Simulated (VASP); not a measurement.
# Li2O (Fm-3m) in VASP: further runs

The runs below take Li2O through single point, with PBE.

Program: VASP 6.6.1. These are calculated values, not measurements. Logs are shortened: lines on timing, memory, paths and dates and some standing lists are left out, and cuts for length are marked.

### 1 The cell of the first run

It takes space group Fm-3m (No. 225, cubic). The conventional cell has a = 4.510 Å, b = 4.510 Å, c = 4.510 Å, α = 90.00°, β = 90.00°, γ = 90.00°. Within 2.6 Å of Li (site symmetry -43m) lie 4 O at 1.95 Å and 6 Li at 2.26 Å. Within 2.6 Å of O (site symmetry m-3m) lie 8 Li at 1.95 Å.

### 2 Single point, PBE (the cell strained)

Input file INCAR:

```
PREC     = Accurate       # precision mode
ENCUT    = 750            # plane-wave cutoff, eV
EDIFF    = 1E-6           # SCF threshold, eV
ISMEAR   = 0              # smearing method
SIGMA    = 0.05           # smearing width, eV
LREAL    = False          # projectors in reciprocal space
LASPH    = True           # aspherical terms in the spheres
NELM     = 120            # most SCF steps
ALGO     = Normal         # electronic algorithm
ISIF     = 2              # what is computed and relaxed
LWAVE    = False          # write WAVECAR
LCHARG   = False          # write CHGCAR
GGA      = PE             # functional
NBANDS   = 13             # bands
GGA_COMPAT= False
```

Input file KPOINTS:

```
Automatic mesh
0
Gamma
  8 8 8
```

Input file POSCAR:

```
Li2O
1.0
    0.0000000000      2.2550886697      2.2550886697
    2.2550886697      0.0000000000      2.2550886697
    2.2550886697      2.2550886697      0.0000000000
Li O
2 1
Direct
    0.2500000000      0.2500000000      0.2500000000
    0.7500000000      0.7500000000      0.7500000000
    0.0000000000      0.0000000000      0.0000000000
```

Potentials or basis: VASP PAW PBE potentials, release 64 (Li_sv, O).

Launch:

```bash
$ cat potpaw_PBE.64/Li_sv/POTCAR potpaw_PBE.64/O/POTCAR > POTCAR
$ mpirun -np 1 vasp_std > vasp.out
```

OUTCAR:

```text
PREC = Accurate
   ENCUT = 750
   EDIFF = 1E-6
   ISMEAR = 0
   LREAL = False
   LASPH = True
   NELM = 120
   ISIF = 2
   GGA = PE

 ion  position               nearest neighbor table
   1  0.250  0.250  0.250-   3 1.95   3 1.95   3 1.95   3 1.95   2 2.26   2 2.26   2 2.26   2 2.26
                             2 2.26   2 2.26
   2  0.750  0.750  0.750-   3 1.95   3 1.95   3 1.95   3 1.95   1 2.26   1 2.26   1 2.26   1 2.26
                             1 2.26   1 2.26
   3  0.000  0.000  0.000-   2 1.95   2 1.95   2 1.95   1 1.95   2 1.95   1 1.95   1 1.95   1 1.95

  LATTYP: Found a face centered cubic cell.
 ALAT       =     4.5101773394

  Lattice vectors:

 A1 = (   0.0000000000,   2.2550886697,   2.2550886697)
 A2 = (   2.2550886697,   0.0000000000,   2.2550886697)
 A3 = (   2.2550886697,   2.2550886697,   0.0000000000)

Analysis of symmetry for initial positions (statically):
=====================================================================
 Subroutine PRICEL returns:
 Original cell was already a primitive cell.

 Routine SETGRP: Setting up the symmetry group for a
 face centered cubic supercell.

 Subroutine GETGRP returns: Found 48 space group operations
 (whereof 48 operations were pure point group operations)
 out of a pool of 48 trial point group operations.

The static configuration has the point symmetry O_h .

Analysis of symmetry for dynamics (positions and initial velocities):
=====================================================================
 Subroutine PRICEL returns:
 Original cell was already a primitive cell.

 Routine SETGRP: Setting up the symmetry group for a
 face centered cubic supercell.

 Subroutine GETGRP returns: Found 48 space group operations
 (whereof 48 operations were pure point group operations)
 out of a pool of 48 trial point group operations.

The dynamic configuration has the point symmetry O_h .

 Subroutine INISYM returns: Found 48 space group operations
 (whereof 48 operations are pure point group operations),
 and found     1 'primitive' translations

----------------------------------------------------------------------------------------

                                     Primitive cell

  volume of cell :      22.9362

  direct lattice vectors                    reciprocal lattice vectors
     0.000000000  2.255088670  2.255088670    -0.221720772  0.221720772  0.221720772
     2.255088670  0.000000000  2.255088670     0.221720772 -0.221720772  0.221720772
     2.255088670  2.255088670  0.000000000     0.221720772  0.221720772 -0.221720772

  length of vectors
     3.189176981  3.189176981  3.189176981     0.384031642  0.384031642  0.384031642

  position of ions in fractional coordinates (direct lattice)
     0.250000000  0.250000000  0.250000000
     0.750000000  0.750000000  0.750000000
     0.000000000  0.000000000  0.000000000

  ion indices of the primitive-cell ions
   primitive index   ion index
                 1           1
                 2           2
                 3           3

----------------------------------------------------------------------------------------

 KPOINTS: Automatic mesh

Automatic generation of k-mesh.
 Grid dimensions read from file:
 generate k-points for:    8    8    8

 Generating k-lattice:

  Cartesian coordinates                     Fractional coordinates (reciprocal lattice)
    -0.027715096  0.027715096  0.027715096     0.125000000  0.000000000  0.000000000
     0.027715096 -0.027715096  0.027715096     0.000000000  0.125000000  0.000000000
     0.027715096  0.027715096 -0.027715096     0.000000000  0.000000000  0.125000000

  Length of vectors
     0.048003955  0.048003955  0.048003955

  Shift w.r.t. Gamma in fractional coordinates (k-lattice)
     0.000000000  0.000000000  0.000000000

 Subroutine IBZKPT returns following result:
 ===========================================

 Found     29 irreducible k-points:

 Following reciprocal coordinates:
            Coordinates               Weight
  0.000000  0.000000  0.000000      1.000000
  0.125000  0.000000  0.000000      8.000000
  0.250000  0.000000  0.000000      8.000000
  0.375000  0.000000  0.000000      8.000000
  0.500000  0.000000  0.000000      4.000000
  0.125000  0.125000  0.000000      6.000000
[... 16 lines left out ...]
  0.500000  0.250000  0.125000     48.000000
 -0.375000  0.250000  0.125000     24.000000
 [... further k-points ...]
   k-points           NKPTS =     29   k-points in BZ     NKDIM =     29   number of bands    NBANDS=     13
   number of dos      NEDOS =    301   number of ions     NIONS =      3
   total plane-waves  NPLWV =  21952
   dimension x,y,z NGX =    28 NGY =   28 NGZ =   28
   dimension x,y,z NGXF=    56 NGYF=   56 NGZF=   56
   ions per type =               2   1
   NGX,Y,Z   is equivalent  to a cutoff of  14.60, 14.60, 14.60 a.u.
   NGXF,Y,Z  is equivalent  to a cutoff of  29.19, 29.19, 29.19 a.u.
 SYSTEM =  unknown system
   PREC   = accura    normal or accurate (medium, high low for compatibility)
   ISTART =      0    job   : 0-new  1-cont  2-samecut
   ICHARG =      2    charge: 1-file 2-atom 10-const
   ISPIN  =      1    spin polarized calculation?
   LNONCOLLINEAR =      F non collinear calculations
   LSORBIT =      F    spin-orbit coupling
   LASPH  =      T    aspherical Exc in radial PAW
   ENCUT  =  750.0 eV  55.12 Ry    7.42 a.u.   7.12  7.12  7.12*2*pi/ulx,y,z
   NELM   =    120;   NELMIN=  2; NELMDL= -5     # of ELM steps
   EDIFF  = 0.1E-05   stopping-criterion for ELM
   LREAL  =      F    real-space projection
   EDIFFG = 0.1E-04   stopping-criterion for IOM
   NSW    =      0    number of steps for IOM
   IBRION =     -1    ionic relax: 0-MD 1-quasi-New 2-CG
   NFREE  =      0    steps in history (QN), initial steepest desc. (CG)
   ISIF   =      2    stress and relaxation
   ISYM   =      2    0-nonsym 1-usesym 2-fastsym
   POTIM  = 0.5000    time-step for ionic-motion
   TEBEG  =    0.0;   TEEND  =   0.0 temperature during run
   PSTRESS=    0.0 pullay stress
   NELECT =      12.0000    total number of electrons
   NUPDOWN=      -1.0000    fix difference up-down
   EMIN   =  10.00;   EMAX   =-10.00  energy-range for DOS
   EFERMI =   0.00;   METHOD = LEGACY
   ISMEAR =     0;   SIGMA  =   0.05  broadening in eV -4-tet -1-fermi 0-gaus
   EFERMI_NEDOS =   21; number of points for ismear=-14 and -15
   IALGO  =     38    algorithm
   IMIX   =      4    mixing-type and parameters
     AMIX     =   0.40;   BMIX     =  1.00
     AMIX_MAG =   1.60;   BMIX_MAG =  1.00
  volume/ion in A,a.u.               =       7.65        51.59
  Fermi-wavevector in a.u.,A,eV,Ry     =   1.319152  2.492836 23.676354  1.740163
  Thomas-Fermi vector in A             =   2.449071
   LORBIT       =      0    0 simple, 1 ext, 2 COOP (PROOUT), +10 PAW based schemes
   GGA     = PE    functional components
   LHFCALC =     F    Hartree Fock is set to
   AEXX    =    0.0000 exact exchange contribution
   IVDW    =     0    specifies the selected vdW correction
   LEPSILON=     F    determine dielectric tensor
   LRPA    =     F    only Hartree local field effects (RPA)
 non-spin polarized calculation
 Gauss-broadening in eV      SIGMA  =   0.05
  energy-cutoff  :      750.00
  volume of cell :       22.94
 maximum number of plane-waves:      1090
   NGX = 15   NGY = 15   NGZ = 15

 number of electron      12.0000005 magnetization

 Free energy of the ion-electron system (eV)
  ---------------------------------------------------
  ext. energy  EPLUGINS =         0.00000000
  ---------------------------------------------------
  free energy    TOTEN  =       -14.31722198 eV

  energy without entropy =      -14.31722198  energy(sigma->0) =      -14.31722198

 E-fermi :   2.1215     XC(G=0): -10.0586

 val. band max:        1.7287384899   @ k =   0.0000   0.0000   0.0000
 cond. band min:       6.8451307240   @ k =   0.5000   0.5000   0.0000
 fundamental gap:      5.1163922341
 Fermi energy:         2.1214761536

 k-point     1 :       0.0000    0.0000    0.0000
  band No.  band energies     occupation
      1     -41.1286      2.00000
      2     -40.7151      2.00000
      3     -13.8384      2.00000
      4       1.7287      2.00000
      5       1.7287      2.00000
      6       1.7287      2.00000
      7       7.5437      0.00000
      8      14.0847      0.00000
      9      14.0847      0.00000
     10      14.0847      0.00000
     11      21.5000      0.00000
     12      21.5000      0.00000
     13      21.5000      0.00000

 k-point     2 :       0.1250    0.0000    0.0000
  band No.  band energies     occupation
      1     -41.1101      2.00000
      2     -40.7283      2.00000
      3     -13.8076      2.00000
      4       1.1914      2.00000
      5       1.6500      2.00000
      6       1.6500      2.00000
      7       7.9521      0.00000
      8      14.1503      0.00000
      9      14.3174      0.00000
     10      14.3174      0.00000
     11      20.0520      0.00000
     12      20.0520      0.00000
     13      22.0841      0.00000

 k-point     3 :       0.2500    0.0000    0.0000
  band No.  band energies     occupation
      1     -41.0588      2.00000
      2     -40.7671      2.00000
      3     -13.7289      2.00000
      4       0.0847      2.00000
      5       1.4716      2.00000
      6       1.4716      2.00000
      7       8.9473      0.00000
      8      14.0246      0.00000
      9      14.5888      0.00000
     10      14.5888      0.00000
     11      19.1841      0.00000
     12      19.1841      0.00000
     13      23.5171      0.00000
[... 305 lines left out ...]
 k-point    23 :       0.5000    0.2500    0.1250
  band No.  band energies     occupation
      1     -40.9659      2.00000
      2     -40.8397      2.00000
      3     -13.6062      2.00000
      4      -0.6311      2.00000
      5       0.6238      2.00000
      6       1.0354      2.00000
      7       9.5711      0.00000
      8      13.0600      0.00000
      9      15.4421      0.00000
     10      15.9100      0.00000
     11      18.1831      0.00000
     12      21.9368      0.00000
     13      25.2804      0.00000

 k-point    24 :      -0.3750    0.2500    0.1250
  band No.  band energies     occupation
      1     -40.9010      2.00000
      2     -40.9002      2.00000
      3     -13.5765      2.00000
      4      -0.8967      2.00000
      5       0.6588      2.00000
      6       0.8517      2.00000
      7      10.0090      0.00000
      8      12.6390      0.00000
      9      15.3828      0.00000
     10      15.8383      0.00000
     11      20.0954      0.00000
     12      20.4261      0.00000
     13      25.8462      0.00000

 [... further k-points ...]
[... 5 lines left out ...]
  --------------------------------------------------------------------------------------
  -------------------------------------------------------------------------------------
  Total        0.9720254      0.9720254      0.9720254      0.0000000      0.0000000     -0.0000000
  in kB       67.8996178     67.8996178     67.8996178      0.0000000      0.0000000     -0.0000000
  external PRESSURE =      67.8996178 kB  Pullay stress =       0.0000000 kB

 VOLUME and BASIS-vectors are now :
 -----------------------------------------------------------------------------
  energy-cutoff  :      750.00
  volume of cell :       22.94
      direct lattice vectors                 reciprocal lattice vectors
     0.000000000  2.255088670  2.255088670    -0.221720772  0.221720772  0.221720772
     2.255088670  0.000000000  2.255088670     0.221720772 -0.221720772  0.221720772
     2.255088670  2.255088670  0.000000000     0.221720772  0.221720772 -0.221720772

 POSITION                                       TOTAL-FORCE (eV/Angst)
 -----------------------------------------------------------------------------------
      1.12754      1.12754      1.12754        -0.000000     -0.000000     -0.000000
      3.38263      3.38263      3.38263         0.000000      0.000000      0.000000
      0.00000      0.00000      0.00000        -0.000000      0.000000     -0.000000
 -----------------------------------------------------------------------------------
    total drift:                                0.000000      0.000000      0.000000

  FREE ENERGIE OF THE ION-ELECTRON SYSTEM (eV)
  ---------------------------------------------------
  free  energy   TOTEN  =       -14.3172219758 eV

  energy  without entropy=      -14.3172219758  energy(sigma->0) =      -14.31722198
```

Run time: 6.7 s. Hardware: 1 thread of Intel Xeon 6975P-C (Granite Rapids), shared host; peak memory 0.15 GiB.

Results:

```yaml
Free_energy: -14.3172 eV
Pressure: 6.8 GPa
Band_gap_on_the_k_mesh: 5.12 eV (least direct gap 5.82 eV)
```

Levels at points of the mesh, in eV from the valence-band top:
```csv
k point,band 2,band 3,band 4,band 5,band 6,band 7,band 8,band 9,band 10,band 11
"(0.00, 0.00, 0.00)",-42.44,-15.57,0.00,0.00,0.00,5.82,12.36,12.36,12.36,19.77
"(0.50, 0.00, 0.00)",-42.63,-15.33,-2.95,-0.49,-0.49,9.69,10.55,12.47,12.47,18.70
"(0.50, 0.50, 0.00)",-42.56,-15.29,-1.66,-1.51,-1.51,5.12,14.23,14.23,15.68,16.59
```

Caveat: the cell differs from its parent crystal (the cell strained); the cell stands under pressure. A k mesh can miss the band edges.

(Part 1 of 2 ends here.)
